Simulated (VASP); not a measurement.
# BaMg7 (P-6m2) in VASP: notebook, part 3 of 3

VASP 6.6.1.

## Step 6: Single point, PBE

This run uses another cell than the first one, of 27.68 Å³/atom.

File INCAR:

```
  ALGO = Normal
  EDIFF = 1E-7
  ENCUT = 520
  GGA = PE
  ISIF = 2
  ISMEAR = -1
  LASPH = True
  LCHARG = False
  LREAL = False
  LWAVE = False
  NBANDS = 22
  NELM = 100
  PREC = Accurate
  SIGMA = 0.05
```

File KPOINTS:

```
k-points
0
Gamma
  5 5 5
```

File POSCAR:

```
BaMg7
1.0
    6.9428746415      0.0000000000      0.0000000000
   -3.4714373207      6.0127058148      0.0000000000
    0.0000000000      0.0000000000      5.3046350000
Ba Mg
1 7
Direct
    0.0000000000      0.0000000000      0.5000000000
    0.6666666667      0.3333333333      0.0000000000
    0.6396500000      0.8198250000      0.0000000000
    0.1801750000      0.8198250000      0.0000000000
    0.1801750000      0.3603500000      0.0000000000
    0.4941580000      0.9883160000      0.5000000000
    0.4941580000      0.5058420000      0.5000000000
    0.0116840000      0.5058420000      0.5000000000
```

Potentials or basis: VASP PAW PBE potentials, release 64 (Ba_sv, Mg).

Command:

```sh
$ cat potpaw_PBE.64/Ba_sv/POTCAR potpaw_PBE.64/Mg/POTCAR > POTCAR
$ mpirun -np 1 vasp_std > vasp.out
```

OUTCAR:

```text
EDIFF = 1E-7
   ENCUT = 520
   GGA = PE
   ISIF = 2
   ISMEAR = -1
   LASPH = True
   LREAL = False
   NELM = 100
   PREC = Accurate

 ion  position               nearest neighbor table
   1  0.000  0.000  0.500-   5 3.42   5 3.42   4 3.42   4 3.42   3 3.42   3 3.42   8 3.47   8 3.47
                             7 3.47   6 3.47   7 3.47   6 3.47
   2  0.667  0.333  0.000-   6 3.37   6 3.37   8 3.37   8 3.37   7 3.37   7 3.37   3 3.48   5 3.48
                             4 3.48   4 3.48   3 3.48   5 3.48
   3  0.640  0.820  0.000-   5 3.19   4 3.19   7 3.26   7 3.26   6 3.26   6 3.26   1 3.42   1 3.42
                             2 3.48   2 3.48
   4  0.180  0.820  0.000-   5 3.19   3 3.19   8 3.26   8 3.26   6 3.26   6 3.26   1 3.42   1 3.42
                             2 3.48   2 3.48
   5  0.180  0.360  0.000-   4 3.19   3 3.19   8 3.26   8 3.26   7 3.26   7 3.26   1 3.42   1 3.42
                             2 3.48   2 3.48
   6  0.494  0.988  0.500-   3 3.26   3 3.26   4 3.26   4 3.26   7 3.35   8 3.35   2 3.37   2 3.37
                             1 3.47   1 3.47   7 3.59   8 3.59
   7  0.494  0.506  0.500-   3 3.26   3 3.26   5 3.26   5 3.26   6 3.35   8 3.35   2 3.37   2 3.37
                             1 3.47   1 3.47   6 3.59   8 3.59
   8  0.012  0.506  0.500-   4 3.26   4 3.26   5 3.26   5 3.26   6 3.35   7 3.35   2 3.37   2 3.37
                             1 3.47   1 3.47   6 3.59   7 3.59

  LATTYP: Found a hexagonal cell.
 ALAT       =     6.9428746415
 C/A-ratio  =     0.7640401525

  Lattice vectors:

 A1 = (   6.9428746415,   0.0000000000,   0.0000000000)
 A2 = (  -3.4714373207,   6.0127058148,   0.0000000000)
 A3 = (   0.0000000000,   0.0000000000,   5.3046350000)

Analysis of symmetry for initial positions (statically):
=====================================================================
 Subroutine PRICEL returns:
 Original cell was already a primitive cell.

 Routine SETGRP: Setting up the symmetry group for a
 hexagonal supercell.

 Subroutine GETGRP returns: Found 12 space group operations
 (whereof 12 operations were pure point group operations)
 out of a pool of 24 trial point group operations.

The static configuration has the point symmetry D_3h.

Analysis of symmetry for dynamics (positions and initial velocities):
=====================================================================
 Subroutine PRICEL returns:
 Original cell was already a primitive cell.

 Routine SETGRP: Setting up the symmetry group for a
 hexagonal supercell.

 Subroutine GETGRP returns: Found 12 space group operations
 (whereof 12 operations were pure point group operations)
 out of a pool of 24 trial point group operations.

The dynamic configuration has the point symmetry D_3h.

 Subroutine INISYM returns: Found 12 space group operations
 (whereof 12 operations are pure point group operations),
 and found     1 'primitive' translations

----------------------------------------------------------------------------------------

                                     Primitive cell

  volume of cell :     221.4444

  direct lattice vectors                    reciprocal lattice vectors
     6.942874642  0.000000000  0.000000000     0.144032559  0.083157237  0.000000000
    -3.471437321  6.012705815  0.000000000     0.000000000  0.166314473  0.000000000
     0.000000000  0.000000000  5.304635000     0.000000000  0.000000000  0.188514384

[... 65 lines left out ...]
  0.200000  0.200000  0.400000     12.000000
  0.400000  0.200000  0.400000     12.000000
   k-points           NKPTS =     15   k-points in BZ     NKDIM =     15   number of bands    NBANDS=     22
   number of dos      NEDOS =    301   number of ions     NIONS =      8
   total plane-waves  NPLWV = 116640
   dimension x,y,z NGX =    54 NGY =   54 NGZ =   40
   dimension x,y,z NGXF=   108 NGYF=  108 NGZF=   80
   ions per type =               1   7
   NGX,Y,Z   is equivalent  to a cutoff of  12.93, 12.93, 12.54 a.u.
   NGXF,Y,Z  is equivalent  to a cutoff of  25.86, 25.86, 25.07 a.u.
 SYSTEM =  unknown system
   PREC   = accura    normal or accurate (medium, high low for compatibility)
   ISTART =      0    job   : 0-new  1-cont  2-samecut
   ICHARG =      2    charge: 1-file 2-atom 10-const
   ISPIN  =      1    spin polarized calculation?
   LNONCOLLINEAR =      F non collinear calculations
   LSORBIT =      F    spin-orbit coupling
   LASPH  =      T    aspherical Exc in radial PAW
   ENCUT  =  520.0 eV  38.22 Ry    6.18 a.u.  12.91 12.91  9.86*2*pi/ulx,y,z
   NELM   =    100;   NELMIN=  2; NELMDL= -5     # of ELM steps
   EDIFF  = 0.1E-06   stopping-criterion for ELM
   LREAL  =      F    real-space projection
   EDIFFG = 0.1E-05   stopping-criterion for IOM
   NSW    =      0    number of steps for IOM
   IBRION =     -1    ionic relax: 0-MD 1-quasi-New 2-CG
   NFREE  =      0    steps in history (QN), initial steepest desc. (CG)
   ISIF   =      2    stress and relaxation
   ISYM   =      2    0-nonsym 1-usesym 2-fastsym
   POTIM  = 0.5000    time-step for ionic-motion
   TEBEG  =    0.0;   TEEND  =   0.0 temperature during run
   PSTRESS=    0.0 pullay stress
   NELECT =      24.0000    total number of electrons
   NUPDOWN=      -1.0000    fix difference up-down
   EMIN   =  10.00;   EMAX   =-10.00  energy-range for DOS
   EFERMI =   0.00;   METHOD = LEGACY
   ISMEAR =    -1;   SIGMA  =   0.05  broadening in eV -4-tet -1-fermi 0-gaus
   EFERMI_NEDOS =   21; number of points for ismear=-14 and -15
   IALGO  =     38    algorithm
   IMIX   =      4    mixing-type and parameters
     AMIX     =   0.40;   BMIX     =  1.00
     AMIX_MAG =   1.60;   BMIX_MAG =  1.00
  volume/ion in A,a.u.               =      27.68       186.80
  Fermi-wavevector in a.u.,A,eV,Ry     =   0.780531  1.474990  8.289065  0.609229
  Thomas-Fermi vector in A             =   1.883862
   LORBIT       =      0    0 simple, 1 ext, 2 COOP (PROOUT), +10 PAW based schemes
   GGA     = PE    functional components
   LHFCALC =     F    Hartree Fock is set to
   AEXX    =    0.0000 exact exchange contribution
   IVDW    =     0    specifies the selected vdW correction
   LEPSILON=     F    determine dielectric tensor
   LRPA    =     F    only Hartree local field effects (RPA)
 non-spin polarized calculation
  energy-cutoff  :      520.00
  volume of cell :      221.44
 maximum number of plane-waves:      5974
 NGX is ok and might be reduce to    54

 number of electron      24.0000000 magnetization

 Free energy of the ion-electron system (eV)
  ---------------------------------------------------
  ext. energy  EPLUGINS =         0.00000000
  ---------------------------------------------------
  free energy    TOTEN  =       -11.74272305 eV

  energy without entropy =      -11.71001845  energy(sigma->0) =      -11.72637075

 E-fermi :   2.2134     XC(G=0):  -8.2748

 val. band max:        2.2105215237   @ k =   0.4000   0.2000   0.4000
 cond. band min:       2.2410781715   @ k =   0.2000   0.0000   0.4000
 fundamental gap:      0.0305566478
 Fermi energy:         2.2134254812

 k-point     1 :       0.0000    0.0000    0.0000
  band No.  band energies     occupation
      1     -25.5818      2.00000
      2     -10.9746      2.00000
      3     -10.9746      2.00000
      4     -10.9304      2.00000
      5      -3.7614      2.00000
      6      -0.3355      2.00000
[... 364 lines left out ...]
     21       5.4865      0.00000
     22       6.2037      0.00000

------------------------ aborting loop because EDIFF is reached ----------------------------------------

  FORCE on cell =-STRESS in cart. coord.  units (eV):
  Direction    XX          YY          ZZ          XY          YZ          ZX
  --------------------------------------------------------------------------------------
  -------------------------------------------------------------------------------------
  Total       -0.0406361     -0.0406361      0.1742108     -0.0000000      0.0000000      0.0000000
  in kB       -0.2940070     -0.2940070      1.2604360     -0.0000000      0.0000000      0.0000000
  external PRESSURE =       0.2241406 kB  Pullay stress =       0.0000000 kB

 VOLUME and BASIS-vectors are now :
 -----------------------------------------------------------------------------
  energy-cutoff  :      520.00
  volume of cell :      221.44
      direct lattice vectors                 reciprocal lattice vectors
     6.942874642  0.000000000  0.000000000     0.144032559  0.083157237  0.000000000
    -3.471437321  6.012705815  0.000000000     0.000000000  0.166314473  0.000000000
     0.000000000  0.000000000  5.304635000     0.000000000  0.000000000  0.188514384

 POSITION                                       TOTAL-FORCE (eV/Angst)
 -----------------------------------------------------------------------------------
      0.00000      0.00000      2.65232        -0.000000      0.000000     -0.000000
      3.47144      2.00424      0.00000        -0.000000     -0.000000     -0.000000
      1.59504      4.92937      0.00000        -0.074319     -0.042908      0.000000
     -1.59504      4.92937      0.00000         0.074319     -0.042908      0.000000
      0.00000      2.16668      0.00000         0.000000      0.085816     -0.000000
      0.00000      5.94245      2.65232        -0.000000     -0.019450      0.000000
      1.67488      3.04148      2.65232        -0.016844      0.009725     -0.000000
     -1.67488      3.04148      2.65232         0.016844      0.009725     -0.000000
 -----------------------------------------------------------------------------------
    total drift:                                0.000000     -0.000000      0.000000

  FREE ENERGIE OF THE ION-ELECTRON SYSTEM (eV)
  ---------------------------------------------------
  free  energy   TOTEN  =       -11.7427230525 eV

  energy  without entropy=      -11.7100184527  energy(sigma->0) =      -11.72637075
```

Wall time 46 s (1 thread of Intel Xeon 6975P-C (Granite Rapids), shared host); peak memory 0.36 GiB.

What came out:

```yaml
Free_energy: -11.7427 eV
Pressure: 0.0 GPa
Largest_force: 0.086 eV/Å
Band_gap_on_the_k_mesh: zero (bands 12 and 13 overlap by 1.14 eV)
```

Forces on the atoms (eV/Å):
```
Ba   0.000  0.000  0.000
Mg   0.000  0.000  0.000
Mg  -0.074 -0.043  0.000
Mg   0.074 -0.043  0.000
Mg   0.000  0.086  0.000
Mg   0.000 -0.019  0.000
Mg  -0.017  0.010  0.000
Mg   0.017  0.010  0.000
```

Levels at points of the mesh, in eV from the Fermi level:
| k point | band 9 | band 10 | band 11 | band 12 | band 13 | band 14 | band 15 | band 16 |
| --- | --- | --- | --- | --- | --- | --- | --- | --- |
| (0.00, 0.00, 0.00) | -1.71 | -1.01 | -1.01 | -0.78 | -0.07 | 1.08 | 1.08 | 2.17 |

Caveat: spin-orbit coupling is left out, which moves the levels of the heavy elements.

## Step 7: Summary

| cell | gap on the mesh (eV) | pressure (GPa) | largest force (eV/Å) |
| --- | --- | --- | --- |
| a = 6.801, b = 6.801, c = 5.196 Å, angles 90.0, 90.0, 120.0°, 8 atoms | none | 1.8 | 0.04 |
| a = 6.849, b = 6.849, c = 5.233 Å, angles 90.0, 90.0, 120.0°, 8 atoms | none | 1.2 | 0.06 |
| a = 6.896, b = 6.896, c = 5.269 Å, angles 90.0, 90.0, 120.0°, 8 atoms | none | 0.6 | 0.07 |
| a = 6.943, b = 6.943, c = 5.305 Å, angles 90.0, 90.0, 120.0°, 8 atoms | none | 0.0 | 0.09 |

Alike in all rows: task single point; level PBE; potentials or basis VASP PAW PBE potentials, release 64 (Ba_sv, Mg); no spin polarisation; k mesh 5 × 5 × 5; cutoff (eV) 520; smearing fermi-dirac 0.05 eV.

Caveats: spin-orbit coupling is left out, which moves the levels of the heavy elements.

Absolute energies hang on the potentials; compare differences alone.

The gap in the log of VASP goes by the Fermi energy; the results here count the filled bands.